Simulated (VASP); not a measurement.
# BeS (F-43m) in VASP: a series of runs, part 3 of 3

VASP 6.6.1. Earlier steps stand in the parts before.

### Step 6. Single point, r2SCAN50

POSCAR reads:

```
BeS
1.0
    0.0000000000      2.4250000000      2.4250000000
    2.4250000000      0.0000000000      2.4250000000
    2.4250000000      2.4250000000      0.0000000000
S Be
1 1
Direct
    0.7500000000      0.7500000000      0.7500000000
    0.0000000000      0.0000000000      0.0000000000
```

INCAR.step1 reads:

```
  PREC = Accurate
  ENCUT = 520
  EDIFF = 1E-5
  ISMEAR = -1
  SIGMA = 0.05
  LREAL = F
  LASPH = T
  NELM = 80
  ALGO = Normal
  ISIF = 2
  LWAVE = T
  GGA = PE
  NBANDS = 11
```

INCAR.step2 reads:

```
  PREC = Accurate
  ENCUT = 520
  EDIFF = 1E-6
  ISMEAR = -1
  SIGMA = 0.05
  LREAL = F
  LASPH = T
  NELM = 80
  ALGO = Normal
  ISIF = 2
  LWAVE = F
  LCHARG = T
  METAGGA = R2SCAN
  LHFCALC = T
  AEXX = 0.5
  LMIXTAU = T
  PRECFOCK = Normal
  LELF = T
  LVHAR = T
  ISTART = 1
  NBANDS = 11
```

KPOINTS reads:

```
regular mesh
0
Gamma
  5 5 5
```

Potentials or basis: VASP PAW PBE potentials, release 64 (S, Be).

Launch:

```bash
cat potpaw_PBE.64/S/POTCAR potpaw_PBE.64/Be/POTCAR > POTCAR
cp INCAR.step1 INCAR
mpirun -np 1 vasp_std > vasp.out
cp INCAR.step2 INCAR
mpirun -np 1 vasp_std > vasp.out
```

OUTCAR:

```text
PREC = Accurate
   ENCUT = 520
   EDIFF = 1E-6
   ISMEAR = -1
   LREAL = F
   LASPH = T
   NELM = 80
   ISIF = 2
   METAGGA = R2SCAN
   LHFCALC = T
   AEXX = 0.5
   PRECFOCK = Normal
   ISTART = 1

 ion  position               nearest neighbor table
   1  0.750  0.750  0.750-   2 2.10   2 2.10   2 2.10   2 2.10
   2  0.000  0.000  0.000-   1 2.10   1 2.10   1 2.10   1 2.10

  LATTYP: Found a face centered cubic cell.
 ALAT       =     4.8500000000

  Lattice vectors:

 A1 = (   0.0000000000,   2.4250000000,   2.4250000000)
 A2 = (   2.4250000000,   0.0000000000,   2.4250000000)
 A3 = (   2.4250000000,   2.4250000000,   0.0000000000)

Analysis of symmetry for initial positions (statically):
=====================================================================
 Subroutine PRICEL returns:
 Original cell was already a primitive cell.

 Routine SETGRP: Setting up the symmetry group for a
 face centered cubic supercell.

 Subroutine GETGRP returns: Found 24 space group operations
 (whereof 24 operations were pure point group operations)
 out of a pool of 48 trial point group operations.

The static configuration has the point symmetry T_d .

Analysis of symmetry for dynamics (positions and initial velocities):
=====================================================================
 Subroutine PRICEL returns:
 Original cell was already a primitive cell.

 Routine SETGRP: Setting up the symmetry group for a
 face centered cubic supercell.

 Subroutine GETGRP returns: Found 24 space group operations
 (whereof 24 operations were pure point group operations)
 out of a pool of 48 trial point group operations.

The dynamic configuration has the point symmetry T_d .

 Subroutine INISYM returns: Found 24 space group operations
 (whereof 24 operations are pure point group operations),
 and found     1 'primitive' translations

----------------------------------------------------------------------------------------

                                     Primitive cell

  volume of cell :      28.5210

  direct lattice vectors                    reciprocal lattice vectors
     0.000000000  2.425000000  2.425000000    -0.206185567  0.206185567  0.206185567
     2.425000000  0.000000000  2.425000000     0.206185567 -0.206185567  0.206185567
     2.425000000  2.425000000  0.000000000     0.206185567  0.206185567 -0.206185567

  length of vectors
     3.429467889  3.429467889  3.429467889     0.357123878  0.357123878  0.357123878

  position of ions in fractional coordinates (direct lattice)
     0.750000000  0.750000000  0.750000000
     0.000000000  0.000000000  0.000000000

  ion indices of the primitive-cell ions
   primitive index   ion index
                 1           1
                 2           2

----------------------------------------------------------------------------------------

 KPOINTS: regular mesh

Automatic generation of k-mesh.
 Grid dimensions read from file:
 generate k-points for:    5    5    5

 Generating k-lattice:

  Cartesian coordinates                     Fractional coordinates (reciprocal lattice)
[... 29 lines left out ...]
   total plane-waves  NPLWV =  21952
   dimension x,y,z NGX =    28 NGY =   28 NGZ =   28
   dimension x,y,z NGXF=    56 NGYF=   56 NGZF=   56
   ions per type =               1   1
   NGX,Y,Z   is equivalent  to a cutoff of  13.57, 13.57, 13.57 a.u.
   NGXF,Y,Z  is equivalent  to a cutoff of  27.15, 27.15, 27.15 a.u.
 SYSTEM =  unknown system
   PREC   = accura    normal or accurate (medium, high low for compatibility)
   ISTART =      1    job   : 0-new  1-cont  2-samecut
   ICHARG =      0    charge: 1-file 2-atom 10-const
   ISPIN  =      1    spin polarized calculation?
   LNONCOLLINEAR =      F non collinear calculations
   LSORBIT =      F    spin-orbit coupling
   LASPH  =      T    aspherical Exc in radial PAW
   ENCUT  =  520.0 eV  38.22 Ry    6.18 a.u.   6.38  6.38  6.38*2*pi/ulx,y,z
   NELM   =     80;   NELMIN=  2; NELMDL=  0     # of ELM steps
   EDIFF  = 0.1E-05   stopping-criterion for ELM
   LREAL  =      F    real-space projection
   EDIFFG = 0.1E-04   stopping-criterion for IOM
   NSW    =      0    number of steps for IOM
   IBRION =     -1    ionic relax: 0-MD 1-quasi-New 2-CG
   NFREE  =      0    steps in history (QN), initial steepest desc. (CG)
   ISIF   =      2    stress and relaxation
   ISYM   =      3    0-nonsym 1-usesym 2-fastsym
   POTIM  = 0.5000    time-step for ionic-motion
   TEBEG  =    0.0;   TEEND  =   0.0 temperature during run
   PSTRESS=    0.0 pullay stress
   NELECT =       8.0000    total number of electrons
   NUPDOWN=      -1.0000    fix difference up-down
   EMIN   =  10.00;   EMAX   =-10.00  energy-range for DOS
   EFERMI =   0.00;   METHOD = LEGACY
   ISMEAR =    -1;   SIGMA  =   0.05  broadening in eV -4-tet -1-fermi 0-gaus
   EFERMI_NEDOS =   21; number of points for ismear=-14 and -15
   IALGO  =     38    algorithm
   IMIX   =      1    mixing-type and parameters
     AMIX     =   0.40;   BMIX     =  1.00
     AMIX_MAG =   1.60;   BMIX_MAG =  1.00
  volume/ion in A,a.u.               =      14.26        96.23
  Fermi-wavevector in a.u.,A,eV,Ry     =   1.071642  2.025110 15.625158  1.148417
  Thomas-Fermi vector in A             =   2.207388
   LORBIT       =      0    0 simple, 1 ext, 2 COOP (PROOUT), +10 PAW based schemes
   METAGGA = R2SCAN    functional components
   LHFCALC =     T    Hartree Fock is set to
   PRECFOCK=normal    Normal, Fast or Accurate (Low or Medium for compatibility)
   ENCUT4O =  -1.0   cutoff for four orbital integrals eV
   NKREDX  =     1    reduce k-point grid by
   NKREDY  =     1    reduce k-point grid by
   NKREDZ  =     1    reduce k-point grid by
   AEXX    =    0.5000 exact exchange contribution
   HFSCREEN=    0.0000 screening length (either q_TF or 0.3 A-1)
   HFSCREENC=   0.0000 screening length for correlation (either q_TF or 0.3 A-1)
   ENCUTFOCK=  -1.0 apply spherical cutoff to Coloumb kernel
   IVDW    =     0    specifies the selected vdW correction
   LEPSILON=     F    determine dielectric tensor
   LRPA    =     F    only Hartree local field effects (RPA)
 non-spin polarized calculation
  energy-cutoff  :      520.00
  volume of cell :       28.52
 maximum number of plane-waves:       785
 NGX is ok and might be reduce to    28

 number of electron       7.9999999 magnetization

 Free energy of the ion-electron system (eV)
  ---------------------------------------------------
  ext. energy  EPLUGINS =         0.00000000
  ---------------------------------------------------
  free energy    TOTEN  =       -16.28020890 eV

  energy without entropy =      -16.28020890  energy(sigma->0) =      -16.28020890

 E-fermi :   3.1718     XC(G=0):  -5.7368

 val. band max:        2.0722980218   @ k =   0.0000   0.0000   0.0000
 cond. band min:       8.9969416981   @ k =   0.4000   0.4000   0.0000
 fundamental gap:      6.9246436763
 Fermi energy:         3.1718135127

 k-point     1 :       0.0000    0.0000    0.0000
  band No.  band energies     occupation
      1     -14.6232      2.00000
      2       2.0723      2.00000
      3       2.0723      2.00000
      4       2.0723      2.00000
      5      11.8061      0.00000
      6      11.8061      0.00000
      7      11.8061      0.00000
      8      11.9413      0.00000
      9      19.5042      0.00000
     10      19.5042      0.00000
     11      21.5273      0.00000
[... 113 lines left out ...]
 k-point    10 :      -0.4000    0.4000    0.2000
  band No.  band energies     occupation
      1     -12.1489      2.00000
      2      -3.4852      2.00000
      3      -2.1635      2.00000
      4      -0.9806      2.00000
      5      11.9338      0.00000
      6      13.3460      0.00000
      7      14.5947      0.00000
      8      18.1382      0.00000
      9      19.0122      0.00000
     10      21.8705      0.00000
     11      24.8163      0.00000

------------------------ aborting loop because EDIFF is reached ----------------------------------------

  FORCE on cell =-STRESS in cart. coord.  units (eV):
  Direction    XX          YY          ZZ          XY          YZ          ZX
  --------------------------------------------------------------------------------------
  -------------------------------------------------------------------------------------
  Total       -0.1241446     -0.1241446     -0.1241446     -0.0000000      0.0000000     -0.0000000
  in kB       -6.9738592     -6.9738592     -6.9738592     -0.0000000      0.0000000     -0.0000000
  external PRESSURE =      -6.9738592 kB  Pullay stress =       0.0000000 kB

 VOLUME and BASIS-vectors are now :
 -----------------------------------------------------------------------------
  energy-cutoff  :      520.00
  volume of cell :       28.52
      direct lattice vectors                 reciprocal lattice vectors
     0.000000000  2.425000000  2.425000000    -0.206185567  0.206185567  0.206185567
     2.425000000  0.000000000  2.425000000     0.206185567 -0.206185567  0.206185567
     2.425000000  2.425000000  0.000000000     0.206185567  0.206185567 -0.206185567

 POSITION                                       TOTAL-FORCE (eV/Angst)
 -----------------------------------------------------------------------------------
      3.63750      3.63750      3.63750        -0.000000     -0.000000     -0.000000
      0.00000      0.00000      0.00000         0.000000      0.000000      0.000000
 -----------------------------------------------------------------------------------
    total drift:                               -0.000000     -0.000000     -0.000000

  FREE ENERGIE OF THE ION-ELECTRON SYSTEM (eV)
  ---------------------------------------------------
  free  energy   TOTEN  =       -16.2802089038 eV

  energy  without entropy=      -16.2802089038  energy(sigma->0) =      -16.28020890
```

Wall time 2.5 min (1 thread of AMD EPYC 7R13 (Zen 3), shared host); peak memory 0.13 GiB.

What came out:

* Free energy: -16.2802 eV
* Pressure: -0.7 GPa
* Band gap on the k mesh: 6.92 eV (least direct gap 9.73 eV)

Levels at points of the mesh, in eV from the valence-band top:
```
           k point  band 1  band 2  band 3  band 4  band 5  band 6  band 7  band 8
(0.00, 0.00, 0.00)  -16.70    0.00    0.00    0.00    9.73    9.73    9.73    9.87
```

Caveat: the k points lie up to 0.45 Å⁻¹ apart; the PAW data sets were made with another functional, which shifts forces and pressure a little; an odd mesh through Γ misses points on the zone boundary, where band edges can lie.

### Step 7. Overview

```csv
level,cell,share of exact exchange,screening parameter,gap on the mesh (eV),pressure (GPa)
HSE06,"a = 3.429 Å, angles 60.0°, 2 atoms",0.25,0.2079 1/Å,4.37,0.2
PBE-based screened hybrid with 25 % exact exchange,"a = 3.429 Å, angles 60.0°, 2 atoms",0.25,0.3 1/Å,4.16,0.3
PBEsol-based screened hybrid with 25 % exact exchange,"a = 3.429 Å, angles 60.0°, 2 atoms",0.25,0.207 1/Å,4.25,-1.2
PBEsol-based screened hybrid with 25 % exact exchange,"a = 3.416 Å, angles 60.0°, 2 atoms",0.25,0.207 1/Å,4.23,0.0
r2SCAN50,"a = 3.429 Å, angles 60.0°, 2 atoms",0.5,-,6.92,-0.7
```

Alike in all rows: task single point; potentials or basis VASP PAW PBE potentials, release 64 (S, Be); no spin polarisation; k mesh 5 × 5 × 5; cutoff (eV) 520; smearing fermi-dirac 0.05 eV.

Caveats: all runs use coarse meshes; the PAW data sets were made with another functional, which shifts forces and pressure a little; an odd mesh through Γ misses points on the zone boundary, where band edges can lie.

Absolute energies hang on the potentials; compare differences alone.
